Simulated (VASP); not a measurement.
Input of a VASP 6.6.1 run:

Contents of INCAR:

```
PREC = Accurate ; ENCUT = 520
EDIFF = 1E-7 ; ISMEAR = 0
SIGMA = 0.1 ; LREAL = False
LASPH = True ; NELM = 100
ALGO = Normal ; ISIF = 2
LWAVE = False ; LCHARG = False
GGA = PS ; NBANDS = 36
```

The input KPOINTS:

```
regular mesh
0
Gamma
  8 8 10
```

The input POSCAR:

```
TiO
1.0
    5.0121709893      0.0523797622      0.0287944179
   -2.4607232900      4.2346668584     -0.0618295344
    0.0165832697     -0.0315431924      2.8642621386
Ti O
3 3
Direct
    0.6635377588      0.3111317153      0.5058428754
    0.3348756339      0.6683510948      0.5366987483
   -0.0143966543      0.0030786006      0.0093185111
    0.6128793001      0.6081481273     -0.0092642114
    0.3968147406      0.0133831254      0.0238434568
   -0.0024095829      0.3907722582     -0.0258132639
```

Potentials or basis: VASP PAW PBE potentials, release 64 (Ti_sv, O).

Command:

```console
$ cat potpaw_PBE.64/Ti_sv/POTCAR potpaw_PBE.64/O/POTCAR > POTCAR
$ mpirun -np 1 vasp_std > vasp.out
```

Question: Predict the largest force.

Answer: 2.065 eV/Å.

Question: What does it give for the pressure?

Answer: 1.7 GPa.

Question: What does it give for the band gap on the k mesh?

Answer: Zero (band 27 reaches 11.30 eV, above the bottom of band 28 at 9.97 eV).

Stress tensor (GPa, compression positive):
```
-2.63 -2.16 -0.52
-2.16  8.78  3.75
-0.52  3.75 -1.00
```

Caveat: the PAW data sets were made with another functional, which shifts forces and pressure a little; semilocal functionals often make such compounds metallic where correlation or magnetic order opens a gap, which also shifts bond lengths.

Time and hardware: the PBEsol single point behind this (6 atoms in its input) took 13 min on one MPI rank of Intel Xeon 6975P-C. The host was shared with other jobs.
